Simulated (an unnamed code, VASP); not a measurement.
# K2H in VASP and in the unnamed code

```
CELL_PARAMETERS angstrom
5.92980 0.00000 0.00000
-2.96490 5.13536 0.00000
0.00000 0.00000 3.95588
ATOMIC_POSITIONS crystal
K 0.33333 0.66667 0.50000
K 0.66667 0.33333 0.50000
H 0.00000 0.00000 0.00000
```

Alike in both runs: functional PBE; k mesh 6 × 6 × 4; occupations gaussian, width 0.1 eV; no spin polarisation.

The unnamed code relaxed the structure, and its values are those at the end. VASP's run is a single point on that final structure, the one shown.

|  | VASP | unnamed code |
| --- | --- | --- |
| version | VASP 6.6.1 | unnamed code |
| potentials or method | VASP PAW PBE potentials, release 64 (K_sv, H) | scalar-relativistic, plane waves, PAW |
| plane-wave cutoff (eV) | 520 | 420 |
| valence electrons in the cell | 19 | 19 |

```tsv
	VASP	unnamed code	unnamed code less VASP
gap on the k mesh at the Fermi level (eV)	none	none	-
pressure (GPa)	0.1	0.1	+0.02
```

A gap of «none» marks a metal or a gap that the smearing closes.

The k mesh is coarse, so the values compare programs but aren't converged.

Time and hardware:

- unnamed code: 18 s of wall time on 1 thread of an Arm Neoverse V2, started by `dft run input.yaml --threads 1 --pin off --max-ram 2560MiB --backend cpu --events-out ev --progress --plain --runs-dir out`.

Each time is that of a single run on a shared host, so it is rough. The unnamed code's time covers its whole relaxation, of 11 steps. The unnamed code was a development build. These times show the scale of the cost.
